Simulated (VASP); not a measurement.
# CdTe (Imm2) in VASP: single point with PBE

Aim: the single point of CdTe with PBE.

Everything below comes from runs of VASP 6.6.1. Logs are shortened: lines on timing, memory, paths and dates and some standing lists are left out, and cuts for length are marked.

### Step 1. The cell of the first run

It takes space group Imm2 (No. 44, orthorhombic). Conventional cell: a = 4.536 Å, b = 4.582 Å, c = 6.480 Å, α = 90.00°, β = 90.00°, γ = 90.00°. Cd (site symmetry mm2) has 4 Te at 2.79 to 2.81 Å within 3.7 Å. Within 3.7 Å of Te (site symmetry mm2) lie 4 Cd at 2.79 to 2.81 Å.

### Step 2. Single point, PBE

The input, INCAR:

```
SYSTEM = CdTe
  PREC = Accurate
  ENCUT = 520
  EDIFF = 1E-7
  ISMEAR = 0
  SIGMA = 0.01
  LREAL = .False.
  LASPH = .True.
  NELM = 100
  ALGO = Normal
  ISIF = 2
  LWAVE = .False.
  LCHARG = .False.
  GGA = PE
  NBANDS = 26
```

The input, KPOINTS:

```
regular mesh
0
Gamma
  6 4 6
  0 0 0
```

The input, POSCAR:

```
CdTe
1.0
    4.5820519421      0.0000000000      0.0000000000
    0.0000000000      6.4800000000      0.0000000000
    0.0000000000      0.0000000000      4.5362314227
Cd Te
2 2
Direct
    0.0000000000      0.0000000000      0.0000000000
    0.5000000000      0.5000000000      0.5000000000
    0.5000000000      0.2500000000      0.0000000000
    0.0000000000      0.7500000000      0.5000000000
```

Potentials or basis: VASP PAW PBE potentials, release 64 (Cd, Te).

Run with:

```console
cat potpaw_PBE.64/Cd/POTCAR potpaw_PBE.64/Te/POTCAR > POTCAR
mpirun -np 1 vasp_std > vasp.out
```

OUTCAR:

```text
SYSTEM = CdTe
   PREC = Accurate
   ENCUT = 520
   EDIFF = 1E-7
   ISMEAR = 0
   LREAL = .False.
   LASPH = .True.
   NELM = 100
   ISIF = 2
   GGA = PE

 ion  position               nearest neighbor table
   1  0.000  0.000  0.000-   4 2.79   4 2.79   3 2.81   3 2.81
   2  0.500  0.500  0.500-   3 2.79   3 2.79   4 2.81   4 2.81
   3  0.500  0.250  0.000-   2 2.79   2 2.79   1 2.81   1 2.81
   4  0.000  0.750  0.500-   1 2.79   1 2.79   2 2.81   2 2.81

  LATTYP: Found a simple orthorhombic cell.
 ALAT       =     4.5362314227
 B/A-ratio  =     1.0101010101
 C/A-ratio  =     1.4284985478

  Lattice vectors:

 A1 = (   0.0000000000,   0.0000000000,   4.5362314227)
 A2 = (   4.5820519421,   0.0000000000,   0.0000000000)
 A3 = (   0.0000000000,   6.4800000000,   0.0000000000)

Analysis of symmetry for initial positions (statically):
=====================================================================
 Subroutine PRICEL returns following result:

  LATTYP: Found a body centered orthorhombic cell.
 ALAT       =     4.5362314227
 B/A-ratio  =     1.0101010101
 C/A-ratio  =     1.4284985478

  Lattice vectors:

 A1 = (  -2.2910259710,  -3.2400000000,  -2.2681157114)
 A2 = (   2.2910259710,  -3.2400000000,   2.2681157114)
 A3 = (  -2.2910259710,   3.2400000000,   2.2681157113)

   2 primitive cells build up your supercell.

 Routine SETGRP: Setting up the symmetry group for a
 simple orthorhombic supercell.

 Subroutine GETGRP returns: Found  4 space group operations
 (whereof  4 operations were pure point group operations)
 out of a pool of  8 trial point group operations.

The static configuration has the point symmetry C_2v.

Analysis of symmetry for dynamics (positions and initial velocities):
=====================================================================
 Subroutine PRICEL returns following result:

  LATTYP: Found a body centered orthorhombic cell.
 ALAT       =     4.5362314227
 B/A-ratio  =     1.0101010101
 C/A-ratio  =     1.4284985478

  Lattice vectors:

 A1 = (  -2.2910259710,  -3.2400000000,  -2.2681157114)
 A2 = (   2.2910259710,  -3.2400000000,   2.2681157114)
 A3 = (  -2.2910259710,   3.2400000000,   2.2681157113)

   2 primitive cells build up your supercell.

 Routine SETGRP: Setting up the symmetry group for a
 simple orthorhombic supercell.

 Subroutine GETGRP returns: Found  4 space group operations
 (whereof  4 operations were pure point group operations)
 out of a pool of  8 trial point group operations.

The dynamic configuration has the point symmetry C_2v.

 Subroutine INISYM returns: Found  4 space group operations
 (whereof  4 operations are pure point group operations),
 and found     2 'primitive' translations

----------------------------------------------------------------------------------------

                                     Primitive cell

  volume of cell :      67.3442

  direct lattice vectors                    reciprocal lattice vectors
    -2.291025971 -3.240000000 -2.268115711    -0.218242834 -0.154320988  0.000000000
     2.291025971 -3.240000000  2.268115711    -0.000000000 -0.154320988  0.220447307
    -2.291025971  3.240000000  2.268115711    -0.218242834  0.000000000  0.220447307

  length of vectors
     4.570639876  4.570639876  4.570639876     0.267291791  0.269094746  0.310204690

  position of ions in fractional coordinates (direct lattice)
     0.000000000  0.000000000  0.000000000
     0.250000000  0.750000000  0.500000000

  ion indices of the primitive-cell ions
   primitive index   ion index
                 1           1
                 2           3

----------------------------------------------------------------------------------------

 KPOINTS: regular mesh

Automatic generation of k-mesh.
 Grid dimensions read from file:
 generate k-points for:    6    4    6

 Generating k-lattice:

  Cartesian coordinates                     Fractional coordinates (reciprocal lattice)
     0.036373806  0.000000000  0.000000000     0.166666667  0.000000000  0.000000000
     0.000000000  0.038580247  0.000000000     0.000000000  0.250000000  0.000000000
     0.000000000  0.000000000  0.036741218     0.000000000  0.000000000  0.166666667

  Length of vectors
     0.036373806  0.038580247  0.036741218

  Shift w.r.t. Gamma in fractional coordinates (k-lattice)
     0.000000000  0.000000000  0.000000000

 Subroutine IBZKPT returns following result:
 ===========================================

 Found     48 irreducible k-points:

 Following reciprocal coordinates:
            Coordinates               Weight
  0.000000  0.000000  0.000000      1.000000
  0.166667  0.000000  0.000000      2.000000
  0.333333  0.000000  0.000000      2.000000
  0.500000  0.000000  0.000000      1.000000
  0.000000  0.250000  0.000000      2.000000
  0.166667  0.250000  0.000000      4.000000
[... 16 lines left out ...]
  0.333333  0.500000  0.166667      4.000000
  0.500000  0.500000  0.166667      2.000000
 [... further k-points ...]
   k-points           NKPTS =     48   k-points in BZ     NKDIM =     48   number of bands    NBANDS=     26
   number of dos      NEDOS =    301   number of ions     NIONS =      4
   total plane-waves  NPLWV =  62208
   dimension x,y,z NGX =    36 NGY =   48 NGZ =   36
   dimension x,y,z NGXF=    72 NGYF=   96 NGZF=   72
   ions per type =               2   2
   NGX,Y,Z   is equivalent  to a cutoff of  13.06, 12.31, 13.19 a.u.
   NGXF,Y,Z  is equivalent  to a cutoff of  26.12, 24.63, 26.39 a.u.
 SYSTEM =  CdTe
   PREC   = accura    normal or accurate (medium, high low for compatibility)
   ISTART =      0    job   : 0-new  1-cont  2-samecut
   ICHARG =      2    charge: 1-file 2-atom 10-const
   ISPIN  =      1    spin polarized calculation?
   LNONCOLLINEAR =      F non collinear calculations
   LSORBIT =      F    spin-orbit coupling
   LASPH  =      T    aspherical Exc in radial PAW
   ENCUT  =  520.0 eV  38.22 Ry    6.18 a.u.   8.52 12.05  8.43*2*pi/ulx,y,z
   NELM   =    100;   NELMIN=  2; NELMDL= -5     # of ELM steps
   EDIFF  = 0.1E-06   stopping-criterion for ELM
   LREAL  =      F    real-space projection
   EDIFFG = 0.1E-05   stopping-criterion for IOM
   NSW    =      0    number of steps for IOM
   IBRION =     -1    ionic relax: 0-MD 1-quasi-New 2-CG
   NFREE  =      0    steps in history (QN), initial steepest desc. (CG)
   ISIF   =      2    stress and relaxation
   ISYM   =      2    0-nonsym 1-usesym 2-fastsym
   POTIM  = 0.5000    time-step for ionic-motion
   TEBEG  =    0.0;   TEEND  =   0.0 temperature during run
   PSTRESS=    0.0 pullay stress
   NELECT =      36.0000    total number of electrons
   NUPDOWN=      -1.0000    fix difference up-down
   EMIN   =  10.00;   EMAX   =-10.00  energy-range for DOS
   EFERMI =   0.00;   METHOD = LEGACY
   ISMEAR =     0;   SIGMA  =   0.01  broadening in eV -4-tet -1-fermi 0-gaus
   EFERMI_NEDOS =   21; number of points for ismear=-14 and -15
   IALGO  =     38    algorithm
   IMIX   =      4    mixing-type and parameters
     AMIX     =   0.40;   BMIX     =  1.00
     AMIX_MAG =   1.60;   BMIX_MAG =  1.00
  volume/ion in A,a.u.               =      33.67       227.23
  Fermi-wavevector in a.u.,A,eV,Ry     =   1.054546  1.992803 15.130598  1.112068
  Thomas-Fermi vector in A             =   2.189710
   LORBIT       =      0    0 simple, 1 ext, 2 COOP (PROOUT), +10 PAW based schemes
   GGA     = PE    functional components
   LHFCALC =     F    Hartree Fock is set to
   AEXX    =    0.0000 exact exchange contribution
   IVDW    =     0    specifies the selected vdW correction
   LEPSILON=     F    determine dielectric tensor
   LRPA    =     F    only Hartree local field effects (RPA)
 non-spin polarized calculation
 Gauss-broadening in eV      SIGMA  =   0.01
  energy-cutoff  :      520.00
  volume of cell :      134.69
 maximum number of plane-waves:      3650
 NGX is ok and might be reduce to    36
   NGX = 17   NGY = 25   NGZ = 17

 number of electron      35.9999989 magnetization

 Free energy of the ion-electron system (eV)
  ---------------------------------------------------
  ext. energy  EPLUGINS =         0.00000000
  ---------------------------------------------------
  free energy    TOTEN  =        -9.51944143 eV

  energy without entropy =       -9.51944143  energy(sigma->0) =       -9.51944143

 E-fermi :   2.5605     XC(G=0):  -8.6307

 val. band max:        2.4666104679   @ k =   0.0000   0.0000   0.0000
 cond. band min:       3.2476767666   @ k =   0.0000   0.0000   0.0000
 fundamental gap:      0.7810662986
 Fermi energy:         2.5605340230

 k-point     1 :       0.0000    0.0000    0.0000
  band No.  band energies     occupation
      1      -8.7899      2.00000
      2      -8.2620      2.00000
      3      -5.8847      2.00000
      4      -5.8811      2.00000
      5      -5.8754      2.00000
      6      -5.7205      2.00000
[... 18 lines left out ...]
     25       9.9230      0.00000
     26      11.3190      0.00000

 k-point     2 :       0.1667    0.0000    0.0000
  band No.  band energies     occupation
      1      -8.7205      2.00000
      2      -8.2656      2.00000
      3      -5.8737      2.00000
      4      -5.8631      2.00000
      5      -5.8243      2.00000
      6      -5.7458      2.00000
[... 18 lines left out ...]
     25      10.2714      0.00000
     26      10.6376      0.00000

 k-point     3 :       0.3333    0.0000    0.0000
  band No.  band energies     occupation
      1      -8.5553      2.00000
      2      -8.2960      2.00000
      3      -5.8441      2.00000
      4      -5.8265      2.00000
      5      -5.7754      2.00000
      6      -5.7618      2.00000
[... 18 lines left out ...]
     25       9.3401      0.00000
     26       9.4885      0.00000

 k-point     4 :       0.5000    0.0000    0.0000
  band No.  band energies     occupation
      1      -8.3910      2.00000
      2      -8.3910      2.00000
      3      -5.8036      2.00000
      4      -5.8036      2.00000
      5      -5.7975      2.00000
      6      -5.7975      2.00000
[... 18 lines left out ...]
     25       8.3427      0.00000
     26       8.3427      0.00000

 k-point     5 :       0.0000    0.2500    0.0000
  band No.  band energies     occupation
      1      -8.7107      2.00000
      2      -8.3353      2.00000
      3      -5.8626      2.00000
      4      -5.8527      2.00000
      5      -5.8346      2.00000
      6      -5.7455      2.00000
[... 18 lines left out ...]
     25      10.0680      0.00000
     26      10.2957      0.00000

 k-point     6 :       0.1667    0.2500    0.0000
  band No.  band energies     occupation
      1      -8.6516      2.00000
      2      -8.3285      2.00000
      3      -5.8560      2.00000
      4      -5.8547      2.00000
      5      -5.7636      2.00000
      6      -5.7582      2.00000
[... 427 lines left out ...]
 k-point    21 :       0.0000    0.5000    0.1667
  band No.  band energies     occupation
      1      -8.4849      2.00000
      2      -8.4849      2.00000
      3      -5.8190      2.00000
      4      -5.8190      2.00000
      5      -5.7982      2.00000
      6      -5.7982      2.00000
[... 18 lines left out ...]
     25       8.5549      0.00000
     26       8.5549      0.00000

 k-point    22 :       0.1667    0.5000    0.1667
  band No.  band energies     occupation
      1      -8.4526      2.00000
      2      -8.4526      2.00000
      3      -5.8146      2.00000
      4      -5.8146      2.00000
      5      -5.8011      2.00000
      6      -5.8011      2.00000
[... 18 lines left out ...]
     25       8.5873      0.00000
     26       8.5873      0.00000

 k-point    23 :       0.3333    0.5000    0.1667
  band No.  band energies     occupation
      1      -8.3882      2.00000
      2      -8.3882      2.00000
      3      -5.8061      2.00000
      4      -5.8061      2.00000
      5      -5.8018      2.00000
      6      -5.8018      2.00000
[... 18 lines left out ...]
     25       8.8160      0.00000
     26       8.8160      0.00000

 k-point    24 :       0.5000    0.5000    0.1667
  band No.  band energies     occupation
      1      -8.3562      2.00000
      2      -8.3562      2.00000
      3      -5.8066      2.00000
      4      -5.8066      2.00000
      5      -5.7966      2.00000
      6      -5.7966      2.00000
[... 18 lines left out ...]
     25       9.6243      0.00000
     26       9.6243      0.00000

 [... further k-points ...]

------------------------ aborting loop because EDIFF is reached ----------------------------------------

  FORCE on cell =-STRESS in cart. coord.  units (eV):
  Direction    XX          YY          ZZ          XY          YZ          ZX
  --------------------------------------------------------------------------------------
  -------------------------------------------------------------------------------------
  Total        2.3786254      2.6498556      3.0959196      0.0000000      0.0000000      0.0000000
  in kB       28.2947868     31.5211881     36.8273137      0.0000000      0.0000000      0.0000000
  external PRESSURE =      32.2144296 kB  Pullay stress =       0.0000000 kB

 VOLUME and BASIS-vectors are now :
 -----------------------------------------------------------------------------
  energy-cutoff  :      520.00
  volume of cell :      134.69
      direct lattice vectors                 reciprocal lattice vectors
     4.582051942  0.000000000  0.000000000     0.218242834  0.000000000  0.000000000
     0.000000000  6.480000000  0.000000000     0.000000000  0.154320988  0.000000000
     0.000000000  0.000000000  4.536231423     0.000000000  0.000000000  0.220447307

 POSITION                                       TOTAL-FORCE (eV/Angst)
 -----------------------------------------------------------------------------------
      0.00000      0.00000      0.00000        -0.000000      0.071753      0.000000
      2.29103      3.24000      2.26812         0.000000      0.071753     -0.000000
      2.29103      1.62000      0.00000        -0.000000     -0.071753      0.000000
      0.00000      4.86000      2.26812        -0.000000     -0.071753      0.000000
 -----------------------------------------------------------------------------------
    total drift:                                0.000000      0.000016      0.000000

  FREE ENERGIE OF THE ION-ELECTRON SYSTEM (eV)
  ---------------------------------------------------
  free  energy   TOTEN  =        -9.5194414285 eV

  energy  without entropy=       -9.5194414285  energy(sigma->0) =       -9.51944143
```

Wall time 5.1 min (1 thread of AMD EPYC 7R13 (Zen 3), shared host); peak memory 0.29 GiB.

Results:

```
Free energy            : -9.5194 eV
Pressure               : 3.2 GPa
Largest force          : 0.072 eV/Å
Band gap on the k mesh : 0.78 eV
```

Forces on the atoms (eV/Å):
```
Cd   0.000  0.072  0.000
Cd   0.000  0.072  0.000
Te   0.000 -0.072  0.000
Te   0.000 -0.072  0.000
```

Stress tensor (GPa, compression positive):
```
2.83 0.00 0.00
0.00 3.15 0.00
0.00 0.00 3.68
```

Caveat: spin-orbit coupling is left out, which moves the levels of the heavy elements.
